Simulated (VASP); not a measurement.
# Ga9Sb10 in VASP: single point with PBEsol

Aim: the single point of Ga9Sb10 with PBEsol.

Program: VASP 6.6.1. These are calculated values, not measurements. Logs are shortened: lines on timing, memory, paths and dates and some standing lists are left out, and cuts for length are marked.

### 1 The cell of the first run

The cell holds a slab with vacuum, 19 atoms: a = 6.111 Å, b = 7.485 Å, c = 27.299 Å, α = 90.00°, β = 90.00°, γ = 114.09°.

### 2 Single point, PBEsol

Contents of INCAR:

```
SYSTEM = Ga9Sb10
  PREC = Accurate
  ENCUT = 520
  EDIFF = 1E-6
  ISMEAR = 0
  SIGMA = 0.1
  LREAL = Auto
  LASPH = .TRUE.
  NELM = 80
  ALGO = Fast
  ISIF = 2
  LWAVE = .FALSE.
  LCHARG = .TRUE.
  LDIPOL = .TRUE.
  IDIPOL = 3
  DIPOL = 0.5 0.5 0.500
  GGA = PS
  LVHAR = .TRUE.
  LVACPOTAV = .TRUE.
  NBANDS = 98
  KPAR = 4
```

Contents of KPOINTS:

```
Automatic mesh
0
G
  6 5 1
  0 0 0
```

Contents of POSCAR:

```
Ga9Sb10
1.0
    6.1112281928      0.0000000000      0.0000000000
   -3.0556140964      6.8325608325      0.0000000000
    0.0000000000      0.0000000000     27.2986094986
Sb Ga
10 9
Direct
    0.0565865648      0.7918432590      0.2783865238
    0.8259359484      0.0683404027      0.3189408641
    0.4812124122      0.4961236427      0.3738080484
    0.2048995742      0.8959871916      0.4265185277
    0.9002030089      0.3012161414      0.4734952129
    0.5986502680      0.6988510943      0.5264577170
    0.3091221526      0.1040585432      0.5734941837
   -0.0153220815      0.5038528710      0.6261532934
    0.7574756828      0.9317561740      0.6810003262
    0.2640957458      0.2079817406      0.7216834860
    0.8081736561      0.4430245653      0.3160423475
    0.3853350023      0.8074926090      0.3462657587
    0.0889924262      0.1845714611      0.3993138912
    0.7911460979      0.6004484832      0.4490673237
    0.5068247726      0.0000842465      0.4999794362
    0.1906166006      0.3994334750      0.5509373539
    0.9043046234      0.8154009947      0.6006233917
    0.5773933187      0.1925744009      0.6537936967
    0.3643542260      0.5569587040      0.6840386171
```

Potentials or basis: VASP PAW PBE potentials, release 64 (Sb, Ga_d).

Run with:

```
$ cat potpaw_PBE.64/Sb/POTCAR potpaw_PBE.64/Ga_d/POTCAR > POTCAR
$ mpirun -np 4 vasp_std > vasp.out
```

OUTCAR:

```text
SYSTEM = Ga9Sb10
   PREC = Accurate
   ENCUT = 520
   EDIFF = 1E-6
   ISMEAR = 0
   LREAL = Auto
   LASPH = .TRUE.
   NELM = 80
   ISIF = 2
   GGA = PS

 ion  position               nearest neighbor table
   1  0.057  0.792  0.278-  11 2.63  12 2.70   2 3.14
   2  0.826  0.068  0.319-  13 2.65  12 2.71  11 2.85   1 3.14
   3  0.481  0.496  0.374-  13 2.67  14 2.69  11 2.70  12 2.73
   4  0.205  0.896  0.427-  15 2.62  13 2.64  12 2.66  14 2.66
   5  0.900  0.301  0.473-  15 2.64  13 2.65  16 2.66  14 2.67
   6  0.599  0.699  0.526-  15 2.64  17 2.65  14 2.66  16 2.67
   7  0.309  0.104  0.573-  15 2.62  17 2.64  18 2.65  16 2.66
   8  0.985  0.504  0.626-  17 2.66  16 2.69  19 2.70  18 2.73
   9  0.757  0.932  0.681-  17 2.65  18 2.71  19 2.85  10 3.14
  10  0.264  0.208  0.722-  19 2.64  18 2.70   9 3.14
  11  0.808  0.443  0.316-   1 2.63   3 2.70   2 2.85
  12  0.385  0.807  0.346-   4 2.66   1 2.70   2 2.71   3 2.73
  13  0.089  0.185  0.399-   4 2.64   2 2.65   5 2.65   3 2.67
  14  0.791  0.600  0.449-   6 2.66   4 2.66   5 2.67   3 2.69
  15  0.507  0.000  0.500-   4 2.62   7 2.62   6 2.64   5 2.64
  16  0.191  0.399  0.551-   5 2.66   7 2.66   6 2.67   8 2.69
  17  0.904  0.815  0.601-   7 2.64   9 2.65   6 2.65   8 2.66
  18  0.577  0.193  0.654-   7 2.65  10 2.70   9 2.71   8 2.73
  19  0.364  0.557  0.684-  10 2.64   8 2.70   9 2.85

  LATTYP: Found a base centered orthorhombic cell.
 ALAT       =     6.1112281928
 B/A-ratio  =     2.2360679775
 C/A-ratio  =     4.4669596090

  Lattice vectors:

 A1 = (   3.0556140964,  -6.8325608325,   0.0000000000)
 A2 = (   3.0556140964,   6.8325608325,   0.0000000000)
 A3 = (   0.0000000000,   0.0000000000,  27.2986094986)

Analysis of symmetry for initial positions (statically):
=====================================================================
 Subroutine PRICEL returns:
 Original cell was already a primitive cell.

 Routine SETGRP: Setting up the symmetry group for a
 base centered orthorhombic supercell.

 Subroutine GETGRP returns: Found  1 space group operations
 (whereof  1 operations were pure point group operations)
 out of a pool of  8 trial point group operations.

The static configuration has the point symmetry C_1 .

Analysis of symmetry for dynamics (positions and initial velocities):
=====================================================================
 Subroutine PRICEL returns:
 Original cell was already a primitive cell.

 Routine SETGRP: Setting up the symmetry group for a
 base centered orthorhombic supercell.

 Subroutine GETGRP returns: Found  1 space group operations
 (whereof  1 operations were pure point group operations)
 out of a pool of  8 trial point group operations.

The dynamic configuration has the point symmetry C_1 .

 Subroutine INISYM returns: Found  1 space group operations
 (whereof  1 operations are pure point group operations),
 and found     1 'primitive' translations

----------------------------------------------------------------------------------------

                                     Primitive cell

  volume of cell :    1139.8627

  direct lattice vectors                    reciprocal lattice vectors
     6.111228193  0.000000000  0.000000000     0.163633229  0.073179005  0.000000000
    -3.055614096  6.832560832  0.000000000     0.000000000  0.146358009  0.000000000
     0.000000000  0.000000000 27.298609499     0.000000000  0.000000000  0.036631902

  length of vectors
     6.111228193  7.484695387 27.298609499     0.179251221  0.146358009  0.036631902

  position of ions in fractional coordinates (direct lattice)
     0.056586565  0.791843259  0.278386524
     0.825935948  0.068340403  0.318940864
     0.481212412  0.496123643  0.373808048
     0.204899574  0.895987192  0.426518528
     0.900203009  0.301216141  0.473495213
     0.598650268  0.698851094  0.526457717
[... 11 lines left out ...]
     0.577393319  0.192574401  0.653793697
     0.364354226  0.556958704  0.684038617

  ion indices of the primitive-cell ions
   primitive index   ion index
                 1           1
                 2           2
                 3           3
[... 49 lines left out ...]
|                                                                             |
|        The reciprocal lattice is base centered orthorhombic,                |
|        whereas your k-lattice is simple monoclinic.                         |
|                                                                             |
|     Results are often still useful ...                                      |
|                                                                             |
 -----------------------------------------------------------------------------

 WARNING: IBZKPT: internal override: KBLOWUP is changed to .FALSE.
      ... skipping the blow-up phase ...

 Subroutine IBZKPT returns following result:
 ===========================================

 Found     16 irreducible k-points:

 Following reciprocal coordinates:
            Coordinates               Weight
  0.000000  0.000000  0.000000      1.000000
  0.166667  0.000000  0.000000      2.000000
  0.333333  0.000000  0.000000      2.000000
  0.500000  0.000000  0.000000      1.000000
  0.000000  0.200000  0.000000      2.000000
  0.166667  0.200000  0.000000      2.000000
[... 8 lines left out ...]
 -0.333333  0.400000  0.000000      2.000000
 -0.166667  0.400000  0.000000      2.000000
   k-points           NKPTS =     16   k-points in BZ     NKDIM =     16   number of bands    NBANDS=     98
   number of dos      NEDOS =    301   number of ions     NIONS =     19
   total plane-waves  NPLWV = 564480
   dimension x,y,z NGX =    48 NGY =   56 NGZ =  210
   dimension x,y,z NGXF=    96 NGYF=  112 NGZF=  420
   ions per type =              10   9
   NGX,Y,Z   is equivalent  to a cutoff of  13.06, 12.44, 12.79 a.u.
   NGXF,Y,Z  is equivalent  to a cutoff of  26.12, 24.88, 25.58 a.u.
 SYSTEM =  Ga9Sb10
   PREC   = accura    normal or accurate (medium, high low for compatibility)
   ISTART =      0    job   : 0-new  1-cont  2-samecut
   ICHARG =      2    charge: 1-file 2-atom 10-const
   ISPIN  =      1    spin polarized calculation?
   LNONCOLLINEAR =      F non collinear calculations
   LSORBIT =      F    spin-orbit coupling
   LASPH  =      T    aspherical Exc in radial PAW
   ENCUT  =  520.0 eV  38.22 Ry    6.18 a.u.  11.36 13.92 50.76*2*pi/ulx,y,z
   NELM   =     80;   NELMIN=  2; NELMDL= -5     # of ELM steps
   EDIFF  = 0.1E-05   stopping-criterion for ELM
   LREAL  =      T    real-space projection
   EDIFFG = 0.1E-04   stopping-criterion for IOM
   NSW    =      0    number of steps for IOM
   IBRION =     -1    ionic relax: 0-MD 1-quasi-New 2-CG
   NFREE  =      0    steps in history (QN), initial steepest desc. (CG)
   ISIF   =      2    stress and relaxation
   ISYM   =      2    0-nonsym 1-usesym 2-fastsym
   POTIM  = 0.5000    time-step for ionic-motion
   TEBEG  =    0.0;   TEEND  =   0.0 temperature during run
   PSTRESS=    0.0 pullay stress
   NELECT =     167.0000    total number of electrons
   NUPDOWN=      -1.0000    fix difference up-down
   EMIN   =  10.00;   EMAX   =-10.00  energy-range for DOS
   EFERMI =   0.00;   METHOD = LEGACY
   ISMEAR =     0;   SIGMA  =   0.10  broadening in eV -4-tet -1-fermi 0-gaus
   EFERMI_NEDOS =   21; number of points for ismear=-14 and -15
   IALGO  =     68    algorithm
   IMIX   =      4    mixing-type and parameters
     AMIX     =   0.40;   BMIX     =  1.00
     AMIX_MAG =   1.60;   BMIX_MAG =  1.00
  volume/ion in A,a.u.               =      59.99       404.85
  Fermi-wavevector in a.u.,A,eV,Ry     =   0.863037  1.630904 10.134069  0.744833
  Thomas-Fermi vector in A             =   1.980928
   LORBIT       =      0    0 simple, 1 ext, 2 COOP (PROOUT), +10 PAW based schemes
   GGA     = PS    functional components
   LHFCALC =     F    Hartree Fock is set to
   AEXX    =    0.0000 exact exchange contribution
   IVDW    =     0    specifies the selected vdW correction
   LEPSILON=     F    determine dielectric tensor
   LRPA    =     F    only Hartree local field effects (RPA)
 non-spin polarized calculation
 RMM-DIIS sequential band-by-band and
 Gauss-broadening in eV      SIGMA  =   0.10
  energy-cutoff  :      520.00
  volume of cell :     1139.86
 maximum number of plane-waves:     30758
 NGX is ok and might be reduce to    48

 dipolmoment           0.000000      0.000000      0.000970 electrons x Angstroem

 number of electron     167.0000042 magnetization

 dipolmoment           0.000000      0.000000     -0.001394 electrons x Angstroem

 Free energy of the ion-electron system (eV)
  ---------------------------------------------------
  ext. energy  EPLUGINS =         0.00000000
  ---------------------------------------------------
  free energy    TOTEN  =       -74.32134278 eV

  energy without entropy =      -74.29283391  energy(sigma->0) =      -74.30708835

 E-fermi :  -0.0899     XC(G=0):  -4.9893

 val. band max:       -0.0979802026   @ k =   0.3333   0.2000   0.0000
 cond. band min:      -0.0853528232   @ k =  -0.3333   0.4000   0.0000
 fundamental gap:      0.0126273794
 Fermi energy:        -0.0898982225

 k-point     1 :       0.0000    0.0000    0.0000
  band No.  band energies     occupation
      1     -15.1552      2.00000
      2     -15.1504      2.00000
      3     -15.1105      2.00000
      4     -15.1056      2.00000
      5     -15.0909      2.00000
      6     -15.0860      2.00000
[... 1557 lines left out ...]
     94       2.0505      0.00000
     95       2.2157      0.00000
 [bands above 95 left out]

------------------------ aborting loop because EDIFF is reached ----------------------------------------

  FORCE on cell =-STRESS in cart. coord.  units (eV):
  Direction    XX          YY          ZZ          XY          YZ          ZX
  --------------------------------------------------------------------------------------
  -------------------------------------------------------------------------------------
  Total       -8.1419025     -8.6182098      0.3580405     -0.0348031      0.0105975     -0.0039634
  in kB      -11.4441607    -12.1136525      0.5032574     -0.0489188      0.0148957     -0.0055708
  external PRESSURE =      -7.6848519 kB  Pullay stress =       0.0000000 kB

 VOLUME and BASIS-vectors are now :
 -----------------------------------------------------------------------------
  energy-cutoff  :      520.00
  volume of cell :     1139.86
      direct lattice vectors                 reciprocal lattice vectors
     6.111228193  0.000000000  0.000000000     0.163633229  0.073179005  0.000000000
    -3.055614096  6.832560832  0.000000000     0.000000000  0.146358009  0.000000000
     0.000000000  0.000000000 27.298609499     0.000000000  0.000000000  0.036631902

 POSITION                                       TOTAL-FORCE (eV/Angst)
 -----------------------------------------------------------------------------------
     -2.07375      5.41032      7.59957        -0.004666      0.014162     -0.030419
      4.83866      0.46694      8.70664        -0.001717     -0.001561     -0.013017
      1.42484      3.38979     10.20444         0.001149     -0.001431     -0.006678
     -1.48560      6.12189     11.64336         0.001897      0.001245     -0.009877
      4.58095      2.05808     12.92576        -0.003061     -0.004483      0.007469
      1.52307      4.77494     14.37156        -0.000205      0.002828     -0.005713
[... 11 lines left out ...]
      2.94015      1.31578     17.84766         0.000356      0.004831     -0.006958
      0.52480      3.80545     18.67330         0.009931      0.011689     -0.000699
 -----------------------------------------------------------------------------------
    total drift:                                0.005986     -0.006249     -0.005054

  FREE ENERGIE OF THE ION-ELECTRON SYSTEM (eV)
  ---------------------------------------------------
  free  energy   TOTEN  =       -74.3213427841 eV

  energy  without entropy=      -74.2928339079  energy(sigma->0) =      -74.30708835

 vacuum level on the upper side and lower side of the slab         4.444         4.450
```

Run time: 30 min. Hardware: 4 MPI ranks of Oxide Virtual Turin-like, shared host; peak memory 1.8 GiB.

What came out:

```
Free energy            : -74.3213 eV
Largest force          : 0.034 eV/Å
Band gap on the k mesh : zero (an odd number of electrons rules out a gap without spin polarisation)
```

Forces on the atoms (eV/Å):
```
Sb  -0.005  0.014 -0.030
Sb  -0.002 -0.002 -0.013
Sb   0.001 -0.001 -0.007
Sb   0.002  0.001 -0.010
Sb  -0.003 -0.004  0.007
Sb   0.000  0.003 -0.006
Sb   0.004  0.001  0.006
Sb  -0.007  0.001  0.005
Sb  -0.005  0.002  0.011
Sb  -0.004 -0.009  0.027
Ga   0.006 -0.016  0.008
Ga  -0.002 -0.005  0.007
Ga   0.001  0.006  0.001
Ga  -0.001  0.000  0.001
Ga   0.003  0.000  0.001
Ga   0.001  0.000 -0.001
Ga   0.000 -0.008  0.000
Ga   0.000  0.005 -0.007
Ga   0.010  0.012 -0.001
```

Caveat: the PAW data sets were made with another functional, which shifts forces and pressure a little; spin-orbit coupling is left out, which moves the levels of the heavy elements; an odd number of electrons without spin polarisation forces a metal; a magnetic or distorted state may lie lower.
